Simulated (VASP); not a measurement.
Here is a VASP 6.6.1 calculation.

The input INCAR:

```
SYSTEM = GaSb
  ALGO = Normal
  EDIFF = 1E-6
  ENCUT = 520
  GGA = PE
  ISIF = 2
  ISMEAR = 0
  LASPH = .True.
  LCHARG = .True.
  LELF = .True.
  LREAL = .False.
  LVHAR = .True.
  LWAVE = .False.
  NBANDS = 16
  NELM = 100
  PREC = Accurate
  SIGMA = 0.15
```

The input KPOINTS:

```
k-points
0
Gamma
  16 16 16
  0 0 0
```

The input POSCAR:

```
GaSb
1.0
   -2.6274500000      2.6274500000      1.6338000000
    2.6274500000     -2.6274500000      1.6338000000
    2.6274500000      2.6274500000     -1.6338000000
Ga Sb
1 1
Direct
    0.2500000000      0.7500000000      0.5000000000
    0.0000000000      0.0000000000      0.0000000000
```

Potentials or basis: VASP PAW PBE potentials, release 64 (Ga_d, Sb).

The run is started by

```bash
$ cat potpaw_PBE.64/Ga_d/POTCAR potpaw_PBE.64/Sb/POTCAR > POTCAR
$ mpirun -np 1 vasp_std > vasp.out
```

Predict the pressure.

5.3 GPa.

Estimate the band gap on the k mesh.

zero (bands 9 and 10 overlap by 5.42 eV).

Stress tensor (GPa, compression positive):
```
7.24 0.00 0.00
0.00 7.24 0.00
0.00 0.00 1.46
```

Caveat: the stress differs along the axes, from 1 to 7 GPa; spin-orbit coupling is left out, which moves the levels of the heavy elements.

Timing: the PBE single point behind this (2 atoms in its input) took 3.7 min on one MPI rank of Intel Xeon 6975P-C (Granite Rapids). The host was shared with other jobs, which can slow a run.
